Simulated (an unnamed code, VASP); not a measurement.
One calculation of Co3Sn2, two programs

```
CELL_PARAMETERS angstrom
4.16574 0.00000 0.00000
-2.08287 3.60763 0.00000
0.00000 0.00000 4.99396
ATOMIC_POSITIONS crystal
Co 0.00000 0.00000 0.74614
Co 0.00000 0.00000 0.25386
Co 0.66667 0.33333 0.00000
Sn 0.66667 0.33333 0.50000
Sn 0.33333 0.66667 0.00000
```

Alike in both runs: functional PBEsol; k mesh 6 × 6 × 6; occupations gaussian, width 0.1 eV; collinear spin.

The unnamed code relaxed the structure, and its values are those at the end. VASP's run is a single point on that final structure, the one shown.

|  | VASP | unnamed code |
| --- | --- | --- |
| version | VASP 6.6.1 | unnamed code |
| potentials or method | VASP PAW PBE potentials, release 64 (Co, Sn_d) | scalar-relativistic, plane waves, PAW |
| plane-wave cutoff (eV) | 520 | 420 |
| valence electrons in the cell | 55 | 79 |

|  | VASP | unnamed code | unnamed code less VASP |
| --- | --- | --- | --- |
| gap on the k mesh at the Fermi level (eV) | none | none | - |
| pressure (GPa) | -0.2 | 0.0 | +0.19 |
| net moment per atom (μB) | 0.48 | 0.50 | +0.020 |
| size of the moment on the site where the two differ most (μB) | 1.03 | 1.07 | +0.042 |

VASP's potentials were made for PBE, not for PBEsol. Site moments also hang on the region over which each program counts them. A gap of «none» marks a metal or a gap that the smearing closes. With one functional, cell and mesh, what is left measures potentials, basis and numerics. VASP's potentials hold 55 valence electrons a cell and the unnamed code's 79, so a difference there can come from the potentials and not from the codes.

Time and hardware:

|  | unnamed code | VASP |
| --- | --- | --- |
| wall time | 287 s | not given |
| run on | 1 thread | 1 core |
| processor | Intel Xeon at 2.5 GHz (Skylake/Cascade Lake) | Intel Xeon Platinum 8259CL (Skylake/Cascade Lake) |
| launch command | `dft run input.yaml --threads 1 --pin off --max-ram 2560MiB --backend cpu --events-out ev --progress --plain --runs-dir out` | `mpirun -np 1 vasp_std > vasp.out` |

Each time is that of a single run on a host shared with other jobs, which can slow it. The unnamed code's time covers its whole relaxation, of 5 steps. The unnamed code was a development build.
